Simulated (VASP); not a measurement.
# NiO2 (P4/mmm) in VASP: single point with PBE

Aim: the single point of NiO2 with PBE.

All numbers are computed with VASP 6.6.1; they aren't measurements. Logs are shortened: lines on timing, memory, paths and dates and some standing lists are left out, and cuts for length are marked.

### Step 1. The cell of the first run

The structure is tetragonal, space group P4/mmm (No. 123). The conventional cell has a = 3.532 Å, b = 3.532 Å, c = 4.222 Å, α = 90.00°, β = 90.00°, γ = 90.00°. Within 2.3 Å of Ni (site symmetry 4/mmm) lie 4 O at 1.77 Å. O (site symmetry mmm) has 2 Ni at 1.77 Å within 2.3 Å.

### Step 2. Single point, PBE, collinear spin, ferromagnetic start (atoms taken out)

The input, INCAR:

```
  PREC = Accurate
  ENCUT = 600
  EDIFF = 1E-6
  ISMEAR = 0
  SIGMA = 0.1
  LREAL = False
  LASPH = True
  NELM = 200
  ALGO = Normal
  ISIF = 2
  LWAVE = False
  LCHARG = False
  ISPIN = 2
  MAGMOM = 1.01 0.62 0.62
  LORBIT = 11
  LMAXMIX = 4
  GGA = PE
  NBANDS = 26
  GGA_COMPAT = False
```

The input, KPOINTS:

```
Automatic mesh
0
Gamma
  14 14 12
```

The input, POSCAR:

```
NiO2
1.0
    3.5319669366      0.0000000000      0.0000000000
    0.0000000000      3.5319669366      0.0000000000
    0.0000000000      0.0000000000      4.2216665083
Ni O
1 2
Direct
    0.0000000000      0.0000000000      0.0000000000
    0.5000000000      0.0000000000      0.0000000000
    0.0000000000      0.5000000000      0.0000000000
```

Potentials or basis: VASP PAW PBE potentials, release 64 (Ni_sv_GW, O).

Command:

```
cat potpaw_PBE.64/Ni_sv_GW/POTCAR potpaw_PBE.64/O/POTCAR > POTCAR
mpirun -np 1 vasp_std > vasp.out
```

OUTCAR:

```text
PREC = Accurate
   ENCUT = 600
   EDIFF = 1E-6
   ISMEAR = 0
   LREAL = False
   LASPH = True
   NELM = 200
   ISIF = 2
   ISPIN = 2
   LORBIT = 11
   GGA = PE

 ion  position               nearest neighbor table
   1  0.000  0.000  0.000-   2 1.77   3 1.77   3 1.77   2 1.77
   2  0.500  0.000  0.000-   1 1.77   1 1.77
   3  0.000  0.500  0.000-   1 1.77   1 1.77

  LATTYP: Found a simple tetragonal cell.
 ALAT       =     3.5319669366
 C/A-ratio  =     1.1952735074

  Lattice vectors:

 A1 = (   3.5319669366,   0.0000000000,   0.0000000000)
 A2 = (   0.0000000000,   3.5319669366,   0.0000000000)
 A3 = (   0.0000000000,   0.0000000000,   4.2216665083)

Analysis of symmetry for initial positions (statically):
=====================================================================
 Subroutine PRICEL returns:
 Original cell was already a primitive cell.

 Routine SETGRP: Setting up the symmetry group for a
 simple tetragonal supercell.

 Subroutine GETGRP returns: Found 16 space group operations
 (whereof 16 operations were pure point group operations)
 out of a pool of 16 trial point group operations.

The static configuration has the point symmetry D_4h.

Analysis of symmetry for dynamics (positions and initial velocities):
=====================================================================
 Subroutine PRICEL returns:
 Original cell was already a primitive cell.

 Routine SETGRP: Setting up the symmetry group for a
 simple tetragonal supercell.

 Subroutine GETGRP returns: Found 16 space group operations
 (whereof 16 operations were pure point group operations)
 out of a pool of 16 trial point group operations.

The dynamic configuration has the point symmetry D_4h.

Analysis of structural, dynamic, and magnetic symmetry:
=====================================================================
 Subroutine PRICEL returns:
 Original cell was already a primitive cell.

 Routine SETGRP: Setting up the symmetry group for a
 simple tetragonal supercell.

 Subroutine GETGRP returns: Found 16 space group operations
 (whereof 16 operations were pure point group operations)
 out of a pool of 16 trial point group operations.

The overall configuration has the point symmetry D_4h.

 Subroutine INISYM returns: Found 16 space group operations
 (whereof 16 operations are pure point group operations),
 and found     1 'primitive' translations

----------------------------------------------------------------------------------------

                                     Primitive cell

  volume of cell :      52.6644

  direct lattice vectors                    reciprocal lattice vectors
     3.531966937  0.000000000  0.000000000     0.283128358  0.000000000  0.000000000
     0.000000000  3.531966937  0.000000000     0.000000000  0.283128358  0.000000000
     0.000000000  0.000000000  4.221666508     0.000000000  0.000000000  0.236873282

  length of vectors
     3.531966937  3.531966937  4.221666508     0.283128358  0.283128358  0.236873282

  position of ions in fractional coordinates (direct lattice)
     0.000000000  0.000000000  0.000000000
     0.500000000  0.000000000  0.000000000
     0.000000000  0.500000000  0.000000000

  ion indices of the primitive-cell ions
   primitive index   ion index
                 1           1
                 2           2
                 3           3

----------------------------------------------------------------------------------------

 KPOINTS: Automatic mesh

Automatic generation of k-mesh.
 Grid dimensions read from file:
 generate k-points for:   14   14   12

 Generating k-lattice:

  Cartesian coordinates                     Fractional coordinates (reciprocal lattice)
     0.020223454  0.000000000  0.000000000     0.071428571  0.000000000  0.000000000
     0.000000000  0.020223454  0.000000000     0.000000000  0.071428571  0.000000000
     0.000000000  0.000000000  0.019739440     0.000000000  0.000000000  0.083333333

  Length of vectors
     0.020223454  0.020223454  0.019739440

  Shift w.r.t. Gamma in fractional coordinates (k-lattice)
     0.000000000  0.000000000  0.000000000

 Subroutine IBZKPT returns following result:
 ===========================================

 Found    252 irreducible k-points:

 Following reciprocal coordinates:
            Coordinates               Weight
  0.000000  0.000000  0.000000      1.000000
  0.071429  0.000000  0.000000      4.000000
  0.142857  0.000000  0.000000      4.000000
  0.214286  0.000000  0.000000      4.000000
  0.285714  0.000000  0.000000      4.000000
  0.357143  0.000000  0.000000      4.000000
[... 16 lines left out ...]
  0.285714  0.214286  0.000000      8.000000
  0.357143  0.214286  0.000000      8.000000
 [... further k-points ...]
   k-points           NKPTS =    252   k-points in BZ     NKDIM =    252   number of bands    NBANDS=     26
   number of dos      NEDOS =    301   number of ions     NIONS =      3
   total plane-waves  NPLWV =  28224
   dimension x,y,z NGX =    28 NGY =   28 NGZ =   36
   dimension x,y,z NGXF=    56 NGYF=   56 NGZF=   72
   ions per type =               1   2
   NGX,Y,Z   is equivalent  to a cutoff of  13.18, 13.18, 14.18 a.u.
   NGXF,Y,Z  is equivalent  to a cutoff of  26.36, 26.36, 28.35 a.u.
 SYSTEM =  unknown system
   PREC   = accura    normal or accurate (medium, high low for compatibility)
   ISTART =      0    job   : 0-new  1-cont  2-samecut
   ICHARG =      2    charge: 1-file 2-atom 10-const
   ISPIN  =      2    spin polarized calculation?
   LNONCOLLINEAR =      F non collinear calculations
   LSORBIT =      F    spin-orbit coupling
   LASPH  =      T    aspherical Exc in radial PAW
   ENCUT  =  600.0 eV  44.10 Ry    6.64 a.u.   7.05  7.05  8.43*2*pi/ulx,y,z
   NELM   =    200;   NELMIN=  2; NELMDL= -5     # of ELM steps
   EDIFF  = 0.1E-05   stopping-criterion for ELM
   LREAL  =      F    real-space projection
   EDIFFG = 0.1E-04   stopping-criterion for IOM
   NSW    =      0    number of steps for IOM
   IBRION =     -1    ionic relax: 0-MD 1-quasi-New 2-CG
   NFREE  =      0    steps in history (QN), initial steepest desc. (CG)
   ISIF   =      2    stress and relaxation
   ISYM   =      2    0-nonsym 1-usesym 2-fastsym
   POTIM  = 0.5000    time-step for ionic-motion
   TEBEG  =    0.0;   TEEND  =   0.0 temperature during run
   PSTRESS=    0.0 pullay stress
   NELECT =      30.0000    total number of electrons
   NUPDOWN=      -1.0000    fix difference up-down
   EMIN   =  10.00;   EMAX   =-10.00  energy-range for DOS
   EFERMI =   0.00;   METHOD = LEGACY
   ISMEAR =     0;   SIGMA  =   0.10  broadening in eV -4-tet -1-fermi 0-gaus
   EFERMI_NEDOS =   21; number of points for ismear=-14 and -15
   IALGO  =     38    algorithm
   IMIX   =      4    mixing-type and parameters
     AMIX     =   0.40;   BMIX     =  1.00
     AMIX_MAG =   1.60;   BMIX_MAG =  1.00
  volume/ion in A,a.u.               =      17.55       118.47
  Fermi-wavevector in a.u.,A,eV,Ry     =   1.357093  2.564533 25.057859  1.841701
  Thomas-Fermi vector in A             =   2.484040
   LORBIT       =     11    0 simple, 1 ext, 2 COOP (PROOUT), +10 PAW based schemes
   GGA     = PE    functional components
   LHFCALC =     F    Hartree Fock is set to
   AEXX    =    0.0000 exact exchange contribution
   IVDW    =     0    specifies the selected vdW correction
   LEPSILON=     F    determine dielectric tensor
   LRPA    =     F    only Hartree local field effects (RPA)
 spin polarized calculation
 Gauss-broadening in eV      SIGMA  =   0.10
  energy-cutoff  :      600.00
  volume of cell :       52.66
 maximum number of plane-waves:      1782
   NGX = 15   NGY = 15   NGZ = 17

 number of electron      29.9999990 magnetization       2.3668794

 Free energy of the ion-electron system (eV)
  ---------------------------------------------------
  ext. energy  EPLUGINS =         0.00000000
  ---------------------------------------------------
  free energy    TOTEN  =       -16.87980753 eV

  energy without entropy =      -16.87156066  energy(sigma->0) =      -16.87568409

 E-fermi :  -0.9301     XC(G=0):  -8.0066

 val. band max:       -0.9305184416   @ k =   0.2143   0.2143   0.4167
 cond. band min:      -0.9281872192   @ k =   0.2143   0.2143   0.5000
 fundamental gap:      0.0023312224
 Fermi energy:        -0.9300661493

 spin component 1

 k-point     1 :       0.0000    0.0000    0.0000
  band No.  band energies     occupation
      1    -105.9952      1.00000
      2     -66.7736      1.00000
      3     -66.7736      1.00000
      4     -65.4618      1.00000
      5     -20.2251      1.00000
      6     -18.7019      1.00000
[... 18 lines left out ...]
     25      17.6225      0.00000
     26      17.6726      0.00000

 k-point     2 :       0.0714    0.0000    0.0000
  band No.  band energies     occupation
      1    -105.9954      1.00000
      2     -66.7740      1.00000
      3     -66.7736      1.00000
      4     -65.4621      1.00000
      5     -20.1974      1.00000
      6     -18.7074      1.00000
[... 18 lines left out ...]
     25      16.9067      0.00000
     26      17.6741      0.00000

 k-point     3 :       0.1429    0.0000    0.0000
  band No.  band energies     occupation
      1    -105.9956      1.00000
      2     -66.7745      1.00000
      3     -66.7739      1.00000
      4     -65.4622      1.00000
      5     -20.1169      1.00000
      6     -18.7247      1.00000
[... 572 lines left out ...]
 k-point    23 :       0.2857    0.2143    0.0000
  band No.  band energies     occupation
      1    -105.9958      1.00000
      2     -66.7755      1.00000
      3     -66.7749      1.00000
      4     -65.4622      1.00000
      5     -19.6173      1.00000
      6     -18.8103      1.00000
[... 18 lines left out ...]
     25      17.3378      0.00000
     26      18.2474      0.00000

 k-point    24 :       0.3571    0.2143    0.0000
  band No.  band energies     occupation
      1    -105.9959      1.00000
      2     -66.7761      1.00000
      3     -66.7750      1.00000
      4     -65.4621      1.00000
      5     -19.4604      1.00000
      6     -18.8555      1.00000
[... 18 lines left out ...]
     25      17.4296      0.00000
     26      18.4937      0.00000

 [... further k-points ...]

 spin component 2

 k-point     1 :       0.0000    0.0000    0.0000
  band No.  band energies     occupation
      1    -104.7217      1.00000
      2     -65.4807      1.00000
      3     -65.4807      1.00000
      4     -64.3515      1.00000
      5     -19.2195      1.00000
      6     -17.5947      1.00000
[... 18 lines left out ...]
     25      17.8426      0.00000
     26      17.8472      0.00000

 k-point     2 :       0.0714    0.0000    0.0000
  band No.  band energies     occupation
      1    -104.7220      1.00000
      2     -65.4811      1.00000
      3     -65.4808      1.00000
      4     -64.3518      1.00000
      5     -19.1901      1.00000
      6     -17.6002      1.00000
[... 18 lines left out ...]
     25      17.1383      0.00000
     26      17.8935      0.00000

 k-point     3 :       0.1429    0.0000    0.0000
  band No.  band energies     occupation
      1    -104.7222      1.00000
      2     -65.4816      1.00000
      3     -65.4810      1.00000
      4     -64.3519      1.00000
      5     -19.1048      1.00000
      6     -17.6175      1.00000
[... 572 lines left out ...]
 k-point    23 :       0.2857    0.2143    0.0000
  band No.  band energies     occupation
      1    -104.7223      1.00000
      2     -65.4827      1.00000
      3     -65.4821      1.00000
      4     -64.3519      1.00000
      5     -18.5711      1.00000
      6     -17.7023      1.00000
[... 18 lines left out ...]
     25      17.5854      0.00000
     26      18.5472      0.00000

 k-point    24 :       0.3571    0.2143    0.0000
  band No.  band energies     occupation
      1    -104.7224      1.00000
      2     -65.4833      1.00000
      3     -65.4821      1.00000
      4     -64.3518      1.00000
      5     -18.4030      1.00000
      6     -17.7483      1.00000
[... 18 lines left out ...]
     25      17.7468      0.00000
     26      18.8304      0.00000

 [... further k-points ...]
[... 5 lines left out ...]
  --------------------------------------------------------------------------------------
  -------------------------------------------------------------------------------------
  Total       -0.1318594     -0.1318594     -0.2366542      0.0000000     -0.0000000      0.0000000
  in kB       -4.0114783     -4.0114783     -7.1995876      0.0000000     -0.0000000      0.0000000
  external PRESSURE =      -5.0741814 kB  Pullay stress =       0.0000000 kB

 VOLUME and BASIS-vectors are now :
 -----------------------------------------------------------------------------
  energy-cutoff  :      600.00
  volume of cell :       52.66
      direct lattice vectors                 reciprocal lattice vectors
     3.531966937  0.000000000  0.000000000     0.283128358  0.000000000  0.000000000
     0.000000000  3.531966937  0.000000000     0.000000000  0.283128358  0.000000000
     0.000000000  0.000000000  4.221666508     0.000000000  0.000000000  0.236873282

 POSITION                                       TOTAL-FORCE (eV/Angst)
 -----------------------------------------------------------------------------------
      0.00000      0.00000      0.00000         0.000000      0.000000      0.000000
      1.76598      0.00000      0.00000         0.000000      0.000000      0.000000
      0.00000      1.76598      0.00000         0.000000      0.000000      0.000000
 -----------------------------------------------------------------------------------
    total drift:                               -0.000000     -0.000000     -0.000000

  FREE ENERGIE OF THE ION-ELECTRON SYSTEM (eV)
  ---------------------------------------------------
  free  energy   TOTEN  =       -16.8798075264 eV

  energy  without entropy=      -16.8715606594  energy(sigma->0) =      -16.87568409

 total charge

# of ion       s       p       d       f       tot
--------------------------------------------------
    1        2.234   6.424   7.647   0.029  16.334
    2        1.579   3.324   0.000   0.000   4.904
    3        1.579   3.324   0.000   0.000   4.904
--------------------------------------------------
tot          5.392  13.073   7.647   0.029  26.141

 magnetization (x)

# of ion       s       p       d       f       tot
--------------------------------------------------
    1       -0.003  -0.009   0.996   0.001   0.986
    2        0.011   0.585   0.000   0.000   0.596
    3        0.011   0.585   0.000   0.000   0.596
--------------------------------------------------
tot          0.019   1.161   0.996   0.001   2.177
```

It took 16 min on 1 thread of Intel Xeon 6975P-C (Granite Rapids), shared host; peak memory 0.73 GiB.

Results:

```yaml
Free_energy: -16.8798 eV
Pressure: -0.5 GPa
Net_moment: 2.37 μB per cell
Site_moments: Ni +0.99; O +0.60 μB
Valence_electrons_inside_the_program's_atomic_spheres: Ni 16.33; O 4.90
```

Caveat: the cell differs from its parent crystal (atoms taken out); a cell with one magnetic atom can't hold antiferromagnetic order, which such compounds often take; semilocal functionals often make such compounds metallic where correlation or magnetic order opens a gap, which also shifts bond lengths.
